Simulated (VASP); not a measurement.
# HfAl3N (P6/mmm) in VASP: further runs, part 2 of 2

VASP 6.6.1. The steps go on from the part before.

### Step 4. Relaxation of cell and atoms, PBE

File INCAR:

```
ALGO = Normal
EDIFF = 1E-7
EDIFFG = -0.04
ENCUT = 600
GGA = PE
IBRION = 2
ISIF = 3
ISMEAR = 0
LASPH = T
LCHARG = F
LREAL = F
LWAVE = F
NELM = 80
NSW = 90
PREC = Accurate
SIGMA = 0.1
```

File KPOINTS:

```
k-points
0
Gamma
  6 6 4
```

File POSCAR:

```
HfAl3N
1.0
    4.5815595000      0.0000000000      0.0000000000
   -2.2907797500      3.9677469200      0.0000000000
    0.0000000000      0.0000000000      4.2013537200
Hf Al N
1 3 1
Direct
    0.0000000000      0.0000000000      0.5000000000
    0.5000000000      0.0000000000      0.0000000000
    0.0000000000      0.5000000000      0.0000000000
    0.5000000000      0.5000000000      0.0000000000
    0.0000000000      0.0000000000      0.0000000000
```

Potentials or basis: VASP PAW PBE potentials, release 64 (Hf_pv, Al, N).

Launch:

```bash
> cat potpaw_PBE.64/Hf_pv/POTCAR potpaw_PBE.64/Al/POTCAR potpaw_PBE.64/N/POTCAR > POTCAR
> mpirun -np 1 vasp_std > vasp.out
```

OUTCAR:

```text
EDIFF = 1E-7
   EDIFFG = -0.04
   ENCUT = 600
   GGA = PE
   IBRION = 2
   ISIF = 3
   ISMEAR = 0
   LASPH = T
   LREAL = F
   NELM = 80
   NSW = 90
   PREC = Accurate

 ion  position               nearest neighbor table
   1  0.000  0.000  0.500-   5 2.10   5 2.10   2 3.11   2 3.11   2 3.11   2 3.11   4 3.11   3 3.11
                             3 3.11   3 3.11   4 3.11   3 3.11   4 3.11   4 3.11
   2  0.500  0.000  0.000-   5 2.29   5 2.29   3 2.29   4 2.29   4 2.29   3 2.29   1 3.11   1 3.11
                             1 3.11   1 3.11
   3  0.000  0.500  0.000-   4 2.29   4 2.29   5 2.29   5 2.29   2 2.29   2 2.29   1 3.11   1 3.11
                             1 3.11   1 3.11
   4  0.500  0.500  0.000-   3 2.29   3 2.29   5 2.29   2 2.29   2 2.29   5 2.29   1 3.11   1 3.11
                             1 3.11   1 3.11
   5  0.000  0.000  0.000-   1 2.10   1 2.10   2 2.29   2 2.29   3 2.29   3 2.29   4 2.29   4 2.29

  LATTYP: Found a hexagonal cell.
 ALAT       =     4.5815595000
 C/A-ratio  =     0.9170138945

  Lattice vectors:

 A1 = (   4.5815595000,   0.0000000000,   0.0000000000)
 A2 = (  -2.2907797500,   3.9677469200,   0.0000000000)
[... 191 lines left out ...]
      1     -23.8469      2.00000
      2     -23.7951      2.00000
      3     -23.7951      2.00000
      4      -9.7811      2.00000
      5      -1.2932      2.00000
      6       0.6407      2.00000
[... 582 lines left out ...]
--------------------------------------- Ionic step        6  -------------------------------------------

 number of electron      24.0000002 magnetization

 Free energy of the ion-electron system (eV)
  ---------------------------------------------------
  ext. energy  EPLUGINS =         0.00000000
  ---------------------------------------------------
  free energy    TOTEN  =       -27.91481907 eV

  energy without entropy =      -27.90056788  energy(sigma->0) =      -27.90769348

 E-fermi :   5.3389     XC(G=0):  -9.8160

 val. band max:        5.2781844373   @ k =   0.1667  -0.0000   0.0000
 cond. band min:       5.3570436562   @ k =   0.3333   0.1667   0.0000
 fundamental gap:      0.0788592189
 Fermi energy:         5.3388652409

 k-point     1 :       0.0000    0.0000    0.0000
  band No.  band energies     occupation
      1     -26.0845      2.00000
      2     -26.0845      2.00000
      3     -25.9367      2.00000
      4     -10.1797      2.00000
      5      -2.6281      2.00000
      6       0.1747      2.00000
[... 420 lines left out ...]
  FREE ENERGIE OF THE ION-ELECTRON SYSTEM (eV)
  ---------------------------------------------------
  free  energy   TOTEN  =       -27.9148190728 eV

  energy  without entropy=      -27.9005678832  energy(sigma->0) =      -27.90769348

 reached required accuracy - stopping structural energy minimisation
```

OSZICAR:

```text
N       E                     dE             d eps       ncg     rms          rms(c)
DAV:   1     0.730161684300E+02    0.73016E+02   -0.12453E+04   672   0.148E+03
DAV:   2    -0.249594136836E+02   -0.97976E+02   -0.96855E+02   920   0.255E+02
DAV:   3    -0.302022806254E+02   -0.52429E+01   -0.52264E+01   936   0.513E+01
[... 73 lines left out ...]
DAV:   4    -0.279148832366E+02    0.19147E-03   -0.52612E-04   888   0.147E-01    0.706E-02
DAV:   5    -0.279148297909E+02    0.53446E-04   -0.24051E-04   856   0.943E-02    0.270E-02
DAV:   6    -0.279148208570E+02    0.89339E-05   -0.32391E-05   832   0.364E-02    0.260E-02
DAV:   7    -0.279148191452E+02    0.17118E-05   -0.90401E-06   944   0.172E-02    0.620E-03
DAV:   8    -0.279148190728E+02    0.72461E-07   -0.67282E-07   784   0.508E-03
   6 F= -.27914819E+02 E0= -.27907693E+02  d E =-.206214E-02
```

Run time: 3.1 min. Hardware: 1 thread of AMD EPYC 7R32 (Zen 2), shared host; peak memory 0.23 GiB.

What came out:

```
Free energy                           : -27.9148 eV
Relaxed volume                        : 18.82 Å³/atom
Relaxed cell                          : a = 5.119 Å, b = 5.119 Å, c = 4.146 Å, α = 90.00°, β = 90.00°, γ = 120.00°
Space group after relaxing (to 0.1 Å) : P6/mmm (No. 191)
Energy gained by relaxing             : 300.8 meV/atom
Ionic steps                           : 6
Pressure after relaxing               : 0.0 GPa
Band gap on the k mesh                : zero (bands 12 and 13 overlap by 1.57 eV)
```

Step by step:
```csv
step,energy change (eV),largest force (eV/Å),pressure (GPa),volume (Å³)
1,0.0000,0.0000,22.80,76.37
2,-1.2866,0.0000,-6.86,102.59
3,-1.4274,0.0000,-2.06,94.79
4,-1.4921,0.0000,1.84,92.74
5,-1.5022,0.0000,0.63,93.29
6,-1.5042,0.0000,0.01,94.09
```

Final structure:
```xyz
5
Lattice="5.1192 0.0000 0.0000 -2.5596 4.4334 0.0000 0.0000 0.0000 4.1459" Properties=species:S:1:pos:R:3 pbc="T T T"
Hf    0.0000    0.0000    2.0729
Al    2.5596    0.0000    0.0000
Al   -1.2798    2.2167    0.0000
Al    1.2798    2.2167    0.0000
N     5.1192    0.0000    0.0000
```

Caveat: the k points lie up to 0.38 Å⁻¹ apart in the final cell, too coarse for converged energies and pressures of a metal; the volume moved by over 15 % at a fixed basis, so the end points are rough; spin-orbit coupling is left out, which moves the levels of the heavy elements.

### Step 5. Single point, PBE

This run uses another cell than the first one, of 18.91 Å³/atom.

File INCAR:

```
ALGO     = Normal         # electronic algorithm
EDIFF    = 1E-7           # SCF threshold, eV
ENCUT    = 520            # plane-wave cutoff, eV
GGA      = PE             # functional
ISIF     = 2              # what is computed and relaxed
ISMEAR   = 0              # smearing method
LASPH    = T              # aspherical terms in the spheres
LCHARG   = F              # write CHGCAR
LREAL    = F              # projectors in reciprocal space
LWAVE    = F              # write WAVECAR
NBANDS   = 20             # bands
NELM     = 60             # most SCF steps
PREC     = Accurate       # precision mode
SIGMA    = 0.1            # smearing width, eV
```

File KPOINTS:

```
k-points
0
Gamma
  12 12 10
```

Changes to POSCAR since step 4:

```diff
@@ -2,5 +2,5 @@
 1.0
-    4.5815595000      0.0000000000      0.0000000000
-   -2.2907797500      3.9677469200      0.0000000000
-    0.0000000000      0.0000000000      4.2013537200
+    5.1318418503      0.0000000000      0.0000000000
+   -2.5659209251      4.4443054105      0.0000000000
+    0.0000000000      0.0000000000      4.1452789011
 Hf Al N
```

Launch:

```bash
> cat potpaw_PBE.64/Hf_pv/POTCAR potpaw_PBE.64/Al/POTCAR potpaw_PBE.64/N/POTCAR > POTCAR
> mpirun -np 1 vasp_std > vasp.out
```

It took 3.1 min on 1 thread of AMD EPYC 7R32 (Zen 2), shared host; peak memory 0.34 GiB.

Results (log left out):

```yaml
Free_energy: -27.9412 eV
Pressure: -0.3 GPa
Band_gap_on_the_k_mesh: zero (bands 12 and 13 overlap by 1.57 eV)
```

Stress tensor (GPa, compression positive):
```
-0.13  0.00  0.00
 0.00 -0.13  0.00
 0.00  0.00 -0.61
```

Levels at points of the mesh, in eV from the Fermi level:
```
           k point  band 8  band 9  band 10  band 11  band 12  band 13  band 14  band 15  band 16  band 17
(0.00, 0.00, 0.00)   -3.16   -2.63    -2.44    -2.44     0.35     0.74     0.74     0.83     3.28     3.28
(0.50, 0.00, 0.00)   -2.35   -2.17    -1.84    -0.81     0.27     0.40     0.45     1.37     2.46     2.73
(0.00, 0.00, 0.50)   -5.81   -3.85    -2.75    -0.77    -0.77    -0.21    -0.21     3.29     3.51     3.51
(0.50, 0.00, 0.50)   -5.17   -2.53    -2.38    -2.37    -0.03     0.39     1.06     1.29     1.43     2.88
```

Caveat: spin-orbit coupling is left out, which moves the levels of the heavy elements.

### Step 6. Summary

```csv
task,cell,k mesh,cutoff (eV),gap on the mesh (eV),pressure (GPa)
single point,"a = 4.582, b = 4.582, c = 4.201 Å, angles 90.0, 90.0, 120.0°, 5 atoms",6 × 6 × 4,520,none,22.8
single point,"a = 5.120, b = 5.120, c = 4.155 Å, angles 90.0, 90.0, 120.0°, 5 atoms",6 × 6 × 4,520,none,-0.3
relaxation of cell and atoms,"relaxed from a = 4.582, b = 4.582, c = 4.201 Å, angles 90.0, 90.0, 120.0°, 5 atoms",6 × 6 × 4,600,none,0.0
single point,"a = 5.132, b = 5.132, c = 4.145 Å, angles 90.0, 90.0, 120.0°, 5 atoms",12 × 12 × 10,520,none,-0.3
```

Alike in all rows: level PBE; potentials or basis VASP PAW PBE potentials, release 64 (Hf_pv, Al, N); no spin polarisation; smearing gaussian 0.1 eV.

Caveats: some runs use coarse meshes; spin-orbit coupling is left out, which moves the levels of the heavy elements; the volume moved by over 15 % at a fixed basis, so the end points are rough (at least some runs).

Total energies depend on the potentials used, so only differences within one code and one set of settings carry meaning.

The gap in the log of VASP goes by the Fermi energy; the results here count the filled bands.